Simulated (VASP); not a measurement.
# CdH2O2 (P3m1) in VASP: a series of runs, part 2 of 2

VASP 6.6.1.

## Step 3: Single point, LDA

INCAR

```
PREC     = Accurate       # precision mode
ENCUT    = 600            # plane-wave cutoff, eV
EDIFF    = 1E-6           # SCF threshold, eV
ISMEAR   = 0              # smearing method
SIGMA    = 0.05           # smearing width, eV
LREAL    = False          # projectors in reciprocal space
LASPH    = True           # aspherical terms in the spheres
NELM     = 120            # most SCF steps
ALGO     = Normal         # electronic algorithm
ISIF     = 2              # what is computed and relaxed
LWAVE    = False          # write WAVECAR
LCHARG   = True           # write CHGCAR
GGA      = CA             # functional
LELF     = True           # ELF
LVHAR    = True         
NBANDS   = 21             # bands
GGA_COMPAT= False
```

KPOINTS

```
regular mesh
0
Gamma
  9 9 6
```

POSCAR

```
CdH2O2
1.0
    3.5155259648      0.0000000000      0.0000000000
   -1.7577629824      3.0445347931      0.0000000000
    0.0000000000      0.0000000000      4.6429792900
Cd H O
1 2 2
Direct
    0.0000000000      0.0000000000      0.0000000000
    0.6666666667      0.3333333333      0.5994209835
    0.3333333333      0.6666666667      0.4974995435
    0.6666666667      0.3333333333      0.7593720000
    0.3333333333      0.6666666667      0.2406280000
```

Potentials or basis: VASP PAW LDA potentials, release 64 (Cd, H, O).

Launch:

```console
cat potpaw_LDA.64/Cd/POTCAR potpaw_LDA.64/H/POTCAR potpaw_LDA.64/O/POTCAR > POTCAR
mpirun -np 1 vasp_std > vasp.out
```

OUTCAR:

```text
PREC = Accurate
   ENCUT = 600
   EDIFF = 1E-6
   ISMEAR = 0
   LREAL = False
   LASPH = True
   NELM = 120
   ISIF = 2
   GGA = CA

 ion  position               nearest neighbor table
   1  0.000  0.000  0.000-   4 2.32   5 2.32   5 2.32   4 2.32   4 2.32   5 2.32
   2  0.667  0.333  0.599-   4 0.74
   3  0.333  0.667  0.497-   5 1.19
   4  0.667  0.333  0.759-   2 0.74   1 2.32   1 2.32   1 2.32
   5  0.333  0.667  0.241-   3 1.19   1 2.32   1 2.32   1 2.32

  LATTYP: Found a hexagonal cell.
 ALAT       =     3.5155259648
 C/A-ratio  =     1.3207068690

  Lattice vectors:

 A1 = (   3.5155259648,   0.0000000000,   0.0000000000)
 A2 = (  -1.7577629824,   3.0445347931,   0.0000000000)
 A3 = (   0.0000000000,   0.0000000000,   4.6429792900)

Analysis of symmetry for initial positions (statically):
=====================================================================
 Subroutine PRICEL returns:
 Original cell was already a primitive cell.

[... 168 lines left out ...]
  ---------------------------------------------------
  ext. energy  EPLUGINS =         0.00000000
  ---------------------------------------------------
  free energy    TOTEN  =       -21.92192009 eV

  energy without entropy =      -21.92192009  energy(sigma->0) =      -21.92192009

 E-fermi :  -0.0304     XC(G=0): -10.5208

 val. band max:       -0.2981131111   @ k =   0.0000   0.0000   0.5000
 cond. band min:       1.0503130482   @ k =   0.0000   0.0000   0.0000
 fundamental gap:      1.3484261593
 Fermi energy:        -0.0303766077

 k-point     1 :       0.0000    0.0000    0.0000
  band No.  band energies     occupation
      1     -20.3189      2.00000
      2     -16.7956      2.00000
      3      -8.0267      2.00000
      4      -6.7541      2.00000
      5      -6.7541      2.00000
      6      -5.9870      2.00000
[... 565 lines left out ...]
     20      13.6222      0.00000
     21      15.0035      0.00000

 [... further k-points ...]
[... 5 lines left out ...]
  --------------------------------------------------------------------------------------
  -------------------------------------------------------------------------------------
  Total       -1.6441862     -1.6441862     14.7464772      0.0000000      0.0000000      0.0000000
  in kB      -53.0094847    -53.0094847    475.4346900      0.0000000      0.0000000      0.0000000
  external PRESSURE =     123.1385735 kB  Pullay stress =       0.0000000 kB

 VOLUME and BASIS-vectors are now :
 -----------------------------------------------------------------------------
  energy-cutoff  :      600.00
  volume of cell :       49.69
      direct lattice vectors                 reciprocal lattice vectors
     3.515525965  0.000000000  0.000000000     0.284452457  0.164228703  0.000000000
    -1.757762982  3.044534793  0.000000000     0.000000000  0.328457406  0.000000000
     0.000000000  0.000000000  4.642979290     0.000000000  0.000000000  0.215378949

 POSITION                                       TOTAL-FORCE (eV/Angst)
 -----------------------------------------------------------------------------------
      0.00000      0.00000      0.00000         0.000000     -0.000000      0.557831
      1.75776      1.01484      2.78310         0.000000     -0.000000    -29.458998
     -0.00000      2.02969      2.30988         0.000000     -0.000000     -4.693402
      1.75776      1.01484      3.52575        -0.000000      0.000000     29.401137
     -0.00000      2.02969      1.11723         0.000000     -0.000000      4.193431
 -----------------------------------------------------------------------------------
    total drift:                               -0.000000      0.000000     -0.000499

  FREE ENERGIE OF THE ION-ELECTRON SYSTEM (eV)
  ---------------------------------------------------
  free  energy   TOTEN  =       -21.9219200928 eV

  energy  without entropy=      -21.9219200928  energy(sigma->0) =      -21.92192009
```

OSZICAR:

```text
N       E                     dE             d eps       ncg     rms          rms(c)
DAV:   1     0.191121008914E+03    0.19112E+03   -0.15616E+04  2668   0.135E+03
DAV:   2    -0.158294884575E+02   -0.20695E+03   -0.19661E+03  2912   0.329E+02
DAV:   3    -0.263749422066E+02   -0.10545E+02   -0.10498E+02  3032   0.803E+01
DAV:   4    -0.264339681804E+02   -0.59026E-01   -0.59018E-01  2704   0.637E+00
DAV:   5    -0.264342169746E+02   -0.24879E-03   -0.24879E-03  2984   0.391E-01    0.142E+01
DAV:   6    -0.220178228691E+02    0.44164E+01   -0.11457E+01  3413   0.476E+01    0.923E+00
DAV:   7    -0.220032692078E+02    0.14554E-01   -0.16401E+00  2679   0.113E+01    0.525E+00
DAV:   8    -0.219322558503E+02    0.71013E-01   -0.25792E-01  2889   0.402E+00    0.119E+00
DAV:   9    -0.219221257033E+02    0.10130E-01   -0.42819E-02  3157   0.182E+00    0.233E-01
DAV:  10    -0.219219770286E+02    0.14867E-03   -0.56728E-03  2664   0.570E-01    0.100E-01
DAV:  11    -0.219219081525E+02    0.68876E-04   -0.59313E-04  2884   0.199E-01    0.351E-02
DAV:  12    -0.219219200426E+02   -0.11890E-04   -0.91732E-05  2779   0.111E-01    0.115E-02
DAV:  13    -0.219219203219E+02   -0.27926E-06   -0.11415E-05  2825   0.402E-02    0.496E-03
DAV:  14    -0.219219200928E+02    0.22913E-06   -0.19273E-06  1518   0.108E-02
   1 F= -.21921920E+02 E0= -.21921920E+02  d E =-.853151E-16
```

stdout:

```text
POSCAR found type information on POSCAR CdH O
 POSCAR found :  3 types and       5 ions
 scaLAPACK will be used
 LDA part: xc-table for (Slater(with rela. corr.)+CA(PZ))
 , standard interpolation
 POSCAR, INCAR and KPOINTS ok, starting setup
 FFT: planning ... GRIDC
 FFT: planning ... GRID_SOFT
 FFT: planning ... GRID
 WAVECAR not read
 entering main loop
```

Wall time 76 s (1 thread of Intel Xeon (Emerald Rapids), shared host); peak memory 0.21 GiB.

Results:

- Free energy: -21.9219 eV
- Pressure: 12.3 GPa
- Largest force: 29.459 eV/Å
- Band gap on the k mesh: 1.35 eV (least direct gap 1.56 eV)

Forces on the atoms (eV/Å):
```
Cd    0.000   0.000   0.558
H     0.000   0.000 -29.459
H     0.000   0.000  -4.693
O     0.000   0.000  29.401
O     0.000   0.000   4.193
```

Levels at points of the mesh, in eV from the valence-band top:
```tsv
k point	band 10	band 11	band 12	band 13	band 14	band 15	band 16	band 17
(0.00, 0.00, 0.00)	-1.33	-1.33	-0.21	-0.21	1.35	5.79	9.45	12.59
(0.00, 0.00, 0.50)	-1.50	-1.50	0.00	0.00	3.75	4.28	9.08	12.54
```

Caveat: the cell differs from its parent crystal (all H atoms moved +0.225 Å, as atom 2 towards its neighbour atom 4 (O) at 0.968 Å); the stress differs along the axes, from -5 to 48 GPa; forces of over 1 eV/Å act on the atoms, so gaps and moduli don't describe the material at rest. A k mesh can miss the band edges.

## Step 4: Single point, LDA

INCAR

```
SYSTEM = CdH2O2
PREC = Accurate
ENCUT = 600
EDIFF = 1E-6
ISMEAR = 0
SIGMA = 0.05
LREAL = .FALSE.
LASPH = .TRUE.
NELM = 120
ALGO = Normal
ISIF = 2
LWAVE = .FALSE.
LCHARG = .FALSE.
NBANDS = 21
GGA_COMPAT = .FALSE.
```

KPOINTS

```
regular mesh
0
G
  9 9 6
  0 0 0
```

POSCAR, as its differences from that of step 3:

```diff
@@ -9,4 +9,4 @@
     0.0000000000      0.0000000000      0.0000000000
-    0.6666666667      0.3333333333      0.5994209835
-    0.3333333333      0.6666666667      0.4974995435
+    0.6666666667      0.3333333333      0.5186538776
+    0.3333333333      0.6666666667      0.4167324376
     0.6666666667      0.3333333333      0.7593720000
```

Launch:

```console
cat potpaw_LDA.64/Cd/POTCAR potpaw_LDA.64/H/POTCAR potpaw_LDA.64/O/POTCAR > POTCAR
mpirun -np 1 vasp_std > vasp.out
```

It took 61 s on 1 thread of Intel Xeon (Emerald Rapids), shared host; peak memory 0.21 GiB.

It converged, with:

| Property | Result |
| --- | --- |
| Free energy | -23.8462 eV |
| Pressure | 3.2 GPa |
| Largest force | 14.596 eV/Å |
| Band gap on the k mesh | 1.47 eV (least direct gap 1.74 eV) |

Forces on the atoms (eV/Å):
```
Cd    0.000   0.000  -0.373
H     0.000   0.000   3.819
H     0.000   0.000  14.559
O     0.000   0.000  -3.410
O     0.000   0.000 -14.596
```

Stress tensor (GPa, compression positive):
```
-5.13  0.00  0.00
 0.00 -5.13  0.00
 0.00  0.00 19.82
```

Levels at points of the mesh, in eV from the valence-band top:
| k point | band 9 | band 10 | band 11 | band 12 | band 13 | band 14 | band 15 | band 16 | band 17 | band 18 |
| --- | --- | --- | --- | --- | --- | --- | --- | --- | --- | --- |
| (0.00, 0.00, 0.00) | -3.96 | -1.18 | -1.18 | -0.27 | -0.27 | 1.47 | 5.92 | 9.64 | 12.64 | 12.64 |
| (0.00, 0.00, 0.50) | -4.68 | -1.39 | -1.39 | -0.03 | -0.03 | 3.96 | 4.28 | 9.64 | 12.40 | 12.58 |

Caveat: the cell differs from its parent crystal (all H atoms moved -0.150 Å, as atom 2 towards its neighbour atom 4 (O) at 0.968 Å); the stress differs along the axes, from -5 to 20 GPa; forces of over 1 eV/Å act on the atoms, so gaps and moduli don't describe the material at rest.

## Step 5: Overview

| cell | gap on the mesh (eV) | pressure (GPa) | largest force (eV/Å) |
| --- | --- | --- | --- |
| as given, atomic positions A | 1.16 | 27.0 | 54.81 |
| as given, atomic positions B | 1.35 | 12.3 | 29.46 |
| as given, atomic positions C | 1.47 | 3.2 | 14.60 |

Alike in all rows: task single point; level LDA; potentials or basis VASP PAW LDA potentials, release 64 (Cd, H, O); no spin polarisation; k mesh 9 × 9 × 6; cutoff (eV) 600; smearing gaussian 0.05 eV.

Caveats: forces of over 1 eV/Å act on the atoms, so gaps and moduli don't describe the material at rest; atoms lie so close that the PAW spheres overlap strongly, which falsifies energies and pressures (at least some runs); the stress differs along the axes, from -6 to 92 GPa (at least some runs); the stress differs along the axes, from -5 to 48 GPa (at least some runs); the stress differs along the axes, from -5 to 20 GPa (at least some runs).

Absolute energies hang on the potentials; compare differences alone.
